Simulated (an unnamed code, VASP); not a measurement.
**Ir2Ru3 in VASP and in the unnamed code**

Contents of INCAR:

```
SYSTEM = Ir2Ru3
PREC = Accurate ; ENCUT = 520
EDIFF = 1E-7 ; ISMEAR = 0
SIGMA = 0.1 ; LREAL = .FALSE.
LASPH = .TRUE. ; NELM = 80
ALGO = Normal ; ISIF = 2
LWAVE = .FALSE. ; LCHARG = .FALSE.
GGA = PE ; NBANDS = 71
```

The input KPOINTS:

```
regular mesh
0
G
  6 6 1
  0 0 0
```

POSCAR

```
Ir2Ru3
1.0
    2.7101869500      0.0000000000      0.0000000000
   -1.3550934800      2.3470907500      0.0000000000
    0.0000000000      0.0000000000     21.5510504800
Ru Ir
6 4
Direct
    0.3333333300      0.6666666700      0.9500000000
    0.3333333300      0.6666666700      0.5500000000
    0.3333333300      0.6666666700      0.7500000000
    0.6666666700      0.3333333300      0.0500000000
    0.6666666700      0.3333333300      0.2500000000
    0.6666666700      0.3333333300      0.4500000000
    0.3333333300      0.6666666700      0.1500000000
    0.3333333300      0.6666666700      0.3500000000
    0.6666666700      0.3333333300      0.6500000000
    0.6666666700      0.3333333300      0.8500000000
```

Input for the unnamed code:

```yaml
crystal:
  lattice:
    - [2.71018695, 0.0, 0.0]
    - [-1.35509348, 2.34709075, 0.0]
    - [0.0, 0.0, 21.55105048]
  atoms:
    - { symbol: Ru, position: [0.33333333, 0.66666667, 0.95] }
    - { symbol: Ru, position: [0.33333333, 0.66666667, 0.55] }
    - { symbol: Ru, position: [0.33333333, 0.66666667, 0.75] }
    - { symbol: Ru, position: [0.66666667, 0.33333333, 0.05] }
    - { symbol: Ru, position: [0.66666667, 0.33333333, 0.25] }
    - { symbol: Ru, position: [0.66666667, 0.33333333, 0.45] }
    - { symbol: Ir, position: [0.33333333, 0.66666667, 0.15] }
    - { symbol: Ir, position: [0.33333333, 0.66666667, 0.35] }
    - { symbol: Ir, position: [0.66666667, 0.33333333, 0.65] }
    - { symbol: Ir, position: [0.66666667, 0.33333333, 0.85] }
basis:
  ecutwfc: 420
kpoints:
  mp_grid: { grid: [6, 6, 1] }
hamiltonian:
  xc: pbe
scf:
  occupations: { method: gaussian, width: 0.1 }
  lower_state_search: "off"
output:
  forces: true
  stress: true
  eigenvalues: true
```

Alike in both runs: task single point; functional PBE; k mesh 6 × 6 × 1; occupations gaussian, width 0.1 eV; no spin polarisation.

```csv
,VASP,unnamed code
version,VASP 6.6.1,unnamed code
potentials or method,"VASP PAW PBE potentials, release 64 (Ru_pv, Ir)","scalar-relativistic, plane waves, PAW"
plane-wave cutoff (eV),520,420
valence electrons in the cell,120,164
```

```csv
,VASP,unnamed code,unnamed code less VASP
gap on the k mesh at the Fermi level (eV),none,none,-
pressure (GPa),10.4,10.2,-0.22
"traceless stress, the component that is largest in VASP (GPa)",-6.90,-6.97,-0.075
rms of the force components (eV/Å),0.321,0.312,-0.0092
```

Atom by atom the forces differ by 0.009 eV/Å (rms over components). A gap of «none» marks a metal or a gap that the smearing closes. VASP's potentials hold 120 valence electrons a cell and the unnamed code's 164, so a difference there can come from the potentials and not from the codes.

The k mesh is coarse, so the values compare programs but aren't converged. Spin-orbit coupling is off throughout.

How long it took:

|  | VASP | unnamed code |
| --- | --- | --- |
| wall time | not given | 4.2 s |
| run on | 1 core | 1 thread |
| processor | Intel Xeon Platinum 8488C (Sapphire Rapids) | Intel Xeon Platinum 8488C (Sapphire Rapids) |
| launch command | `mpirun -np 1 vasp_std > vasp.out` | `dft run input.yaml --threads 1 --pin off --max-ram 2560MiB --backend cpu --events-out ev --progress --plain --runs-dir out` |

Each time is that of a single run on a host shared with other jobs, which can slow it. A time includes anything else that the run computed. The unnamed code was a development build. These times show the scale of the cost.
